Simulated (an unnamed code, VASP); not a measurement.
## Te2Mo: VASP beside the unnamed code

The input INCAR:

```
ALGO = Normal ; EDIFF = 1E-7
ENCUT = 520 ; GGA = PE
ISIF = 2 ; ISMEAR = 0
LASPH = T ; LCHARG = F
LREAL = F ; LWAVE = F
NBANDS = 20 ; NELM = 60
PREC = Accurate ; SIGMA = 0.05
```

KPOINTS

```
k-points
0
Gamma
  12 12 2
```

POSCAR

```
Te2Mo
1.0
    3.2875317368      0.0000000000      0.0000000000
   -1.6437658684      2.8470859998      0.0000000000
    0.0000000000      0.0000000000     17.2069411102
Te Mo
2 1
Direct
    0.3333333333      0.6666666667      0.8967969900
    0.3333333333      0.6666666667      0.1032030100
    0.0000000000      0.0000000000      0.0000000000
```

Input for the unnamed code:

```yaml
crystal:
  lattice:
    - [3.2875317368, 0.0, 0.0]
    - [-1.6437658684, 2.8470859998, 0.0]
    - [0.0, 0.0, 17.2069411102]
  atoms:
    - { symbol: Te, position: [0.3333333333, 0.6666666667, 0.89679699] }
    - { symbol: Te, position: [0.3333333333, 0.6666666667, 0.10320301] }
    - { symbol: Mo, position: [0.0, 0.0, 0.0] }
basis:
  ecutwfc: 420
kpoints:
  mp_grid: { grid: [12, 12, 2] }
hamiltonian:
  xc: pbe
  pseudopotentials: { kind: paw, paw: { folder: soft_1 } }
scf:
  occupations: { method: gaussian, width: 0.05 }
output:
  forces: true
  stress: true
  eigenvalues: true
```

Alike in both runs: task single point; functional PBE; k mesh 12 × 12 × 2; occupations gaussian, width 0.05 eV; no spin polarisation.

|  | VASP | unnamed code |
| --- | --- | --- |
| version | VASP 6.6.1 | unnamed code |
| potentials or method | VASP PAW PBE potentials, release 64 (Te, Mo_sv) | scalar-relativistic, plane waves, PAW |
| plane-wave cutoff (eV) | 520 | 420 |
| valence electrons in the cell | 26 | 46 |

|  | VASP | unnamed code | unnamed code less VASP |
| --- | --- | --- | --- |
| gap on the k mesh at the Fermi level (eV) | 1.08 | 1.08 | 0.000 |
| least direct gap on the mesh (eV) | 1.63 | 1.63 | -0.002 |
| rms of the force components (eV/Å) | 1.100 | 1.092 | -0.0089 |

Atom by atom the forces differ by 0.009 eV/Å (rms over components). VASP's potentials hold 26 valence electrons a cell and the unnamed code's 46, so a difference there can come from the potentials and not from the codes.

Neither program's run includes spin-orbit coupling.

Cost of the runs:

|  | VASP | unnamed code |
| --- | --- | --- |
| wall time | not given | 21 s |
| run on | 1 core | 1 thread |
| processor | AMD EPYC 9R45 (Zen 5) | Arm Neoverse N1 |
| launch command | `mpirun -np 1 vasp_std > vasp.out` | `dft run input.yaml --threads 1 --pin off --max-ram 2048MiB --backend cpu --events-out ev --progress --plain --runs-dir out` |

Each time is that of a single run on a shared host, so it is rough. A time includes anything else that the run computed. The unnamed code was a development build. These times show the scale of the cost.
